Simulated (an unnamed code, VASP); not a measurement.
**One calculation of Bi2W, two programs**

INCAR

```
ALGO = Normal ; EDIFF = 1E-6
EDIFFG = -0.005 ; ENCUT = 600
GGA = PE ; IBRION = 2
ISIF = 3 ; ISMEAR = -1
LASPH = True ; LCHARG = False
LREAL = False ; LWAVE = False
NELM = 100 ; NSW = 100
PREC = Accurate ; SIGMA = 0.03
```

Contents of KPOINTS:

```
k-points
0
Gamma
  9 9 5
```

Contents of POSCAR:

```
Bi2W
1.0
    4.1649823397      0.0000000000      0.0000000000
   -2.0824911699      3.6069805125      0.0000000000
    0.0000000000      0.0000000000      6.6639717436
W Bi
1 2
Direct
    0.0000000000      0.0000000000      0.0000000000
    0.3333333333      0.6666666667      0.2500000000
    0.6666666667      0.3333333333      0.7500000000
```

Input for the unnamed code:

```yaml
crystal:
  lattice:
    - [4.1649823397, 0.0, 0.0]
    - [-2.0824911699, 3.6069805125, 0.0]
    - [0.0, 0.0, 6.6639717436]
  atoms:
    - { symbol: W, position: [0.0, 0.0, 0.0] }
    - { symbol: Bi, position: [0.3333333333, 0.6666666667, 0.25] }
    - { symbol: Bi, position: [0.6666666667, 0.3333333333, 0.75] }
kpoints:
  mp_grid: { grid: [9, 9, 5] }
scf:
  occupations: { method: fermi_dirac, width: 0.03 }
hamiltonian:
  xc: pbe
  pseudopotentials: { kind: paw }
output:
  forces: true
  stress: true
relax:
  f_tol: 0.005
  max_steps: 80
  cell: {}
```

Alike in both runs: task relaxation of cell and atoms; functional PBE; k mesh 9 × 9 × 5; occupations fermi-dirac, width 0.03 eV; no spin polarisation.

```csv
,VASP,unnamed code
version,VASP 6.6.1,unnamed code
potentials or method,"VASP PAW PBE potentials, release 64 (W_sv, Bi_d)","PAW with the unnamed code's default frozen-core files, scalar-relativistic"
plane-wave cutoff (eV),600,420
valence electrons in the cell,44,44
```

VASP gave:

```
relaxed volume (Å³/atom)                                     : 28.12
relaxed cell length with the largest relative difference (Å) : 8.323
```

Problem. What did the unnamed code give for the same quantities?

Solution. Relaxed volume (Å³/atom): 28.21; relaxed cell length with the largest relative difference (Å): 8.353.

Spin-orbit coupling is off throughout. Noted on VASP's run: the volume moved by over 15 %.

How long it took:

|  | unnamed code | VASP |
| --- | --- | --- |
| wall time | 85 s | not given |
| run on | 1 thread | 1 core |
| processor | Intel Xeon Platinum 8488C (Sapphire Rapids) | Intel Xeon 6975P-C (Granite Rapids) |
| launch command | `dft run input.yaml --threads 1 --pin off --max-ram 3072MiB --backend cpu --events-out ev --progress --plain --runs-dir out` | `mpirun -np 1 vasp_std > vasp.out` |

Each time is that of a single run on a host shared with other jobs, which can slow it. The unnamed code's time covers its whole relaxation, of 15 steps. The unnamed code was a development build. These times show the scale of the cost.
